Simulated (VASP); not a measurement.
Wanted: the native input for a VASP 6.6.1 run.

- Task: single point
- Functional: PBEsol
- Potentials or basis: VASP PAW PBE potentials, release 64 (S, Mg)
- Cutoff: 600 eV
- k mesh: 8 × 8 × 8
- Occupations: fermi-dirac, width 0.02 eV
- Spin: no spin polarisation
- Dipole correction: no
- Further INCAR settings: ALGO = Normal; EDIFF = 1e-06; NBANDS = 11

The structure of MgS lies in POSCAR:

```
MgS
1.0
    0.0000000000      2.8331200468      2.8331200468
    2.8331200468      0.0000000000      2.8331200468
    2.8331200468      2.8331200468      0.0000000000
S Mg
1 1
Direct
    0.2500000000      0.2500000000      0.2500000000
    0.0000000000      0.0000000000      0.0000000000
```

These files were run (other wordings do the same):

INCAR

```
SYSTEM = MgS
PREC = Accurate ; ENCUT = 600
EDIFF = 1E-6 ; ISMEAR = -1
SIGMA = 0.02 ; LREAL = .False.
LASPH = .True. ; NELM = 120
ALGO = Normal ; ISIF = 2
LWAVE = .False. ; LCHARG = .False.
GGA = PS ; NBANDS = 11
GGA_COMPAT = .False.
```

KPOINTS

```
Automatic mesh
0
Gamma
  8 8 8
  0 0 0
```

Potentials or basis: VASP PAW PBE potentials, release 64 (S, Mg).

Run with:

```console
$ cat potpaw_PBE.64/S/POTCAR potpaw_PBE.64/Mg/POTCAR > POTCAR
$ mpirun -np 1 vasp_std > vasp.out
```

It gave:

```yaml
Pressure: -0.5 GPa
Band_gap_on_the_k_mesh: 3.29 eV
```

Caveat: the PAW data sets were made with another functional, which shifts forces and pressure a little.

It took 11 s on 1 thread of Intel(R) Xeon(R) Processor (Emerald Rapids), on a shared host, peak memory 0.18 GiB.
